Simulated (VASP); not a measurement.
Input of a VASP 6.6.1 run:

The input INCAR:

```
  PREC = Accurate
  ENCUT = 600
  EDIFF = 1E-8
  ISMEAR = -1
  SIGMA = 0.05
  LREAL = False
  LASPH = True
  NELM = 200
  ALGO = Normal
  ISIF = 2
  LWAVE = False
  LCHARG = False
  ISPIN = 2
  MAGMOM = 4.5 0
  LORBIT = 11
  LMAXMIX = 4
  GGA = PE
  IBRION = 8
  NSW = 1
  GGA_COMPAT = False
```

Contents of KPOINTS:

```
Automatic mesh
0
Gamma
  8 8 8
```

The input POSCAR:

```
MnO
1.0
    0.0000000000      2.2225000000      2.2225000000
    2.2225000000      0.0000000000      2.2225000000
    2.2225000000      2.2225000000      0.0000000000
Mn O
1 1
Direct
    0.0000000000      0.0000000000      0.0000000000
    0.5000000000      0.5000000000      0.5000000000
```

Potentials or basis: VASP PAW PBE potentials, release 64 (Mn_pv, O).

Command:

```console
$ cat potpaw_PBE.64/Mn_pv/POTCAR potpaw_PBE.64/O/POTCAR > POTCAR
$ mpirun -np 1 vasp_std > vasp.out
```

**Question.** Predict the highest phonon frequency at Γ, LO-TO splitting left out.

**Answer.** 283 cm⁻¹.

**Question.** Predict the site moments.

**Answer.** Mn +4.34; O +0.20 μB.

**Question.** What does it give for the net moment?

**Answer.** 4.78 μB per cell.

Phonon frequencies in cm⁻¹ (negative: imaginary):
| q point | frequencies |
| --- | --- |
| (0.000, 0.000, 0.000) | 0 0 0 283 283 283 |

Caveat: a cell with one magnetic atom can't hold antiferromagnetic order, which such compounds often take.

Cost: the PBE phonon run behind this took 3.5 min on one MPI rank of Intel Xeon (Emerald Rapids). The host was shared, so the time is rough.
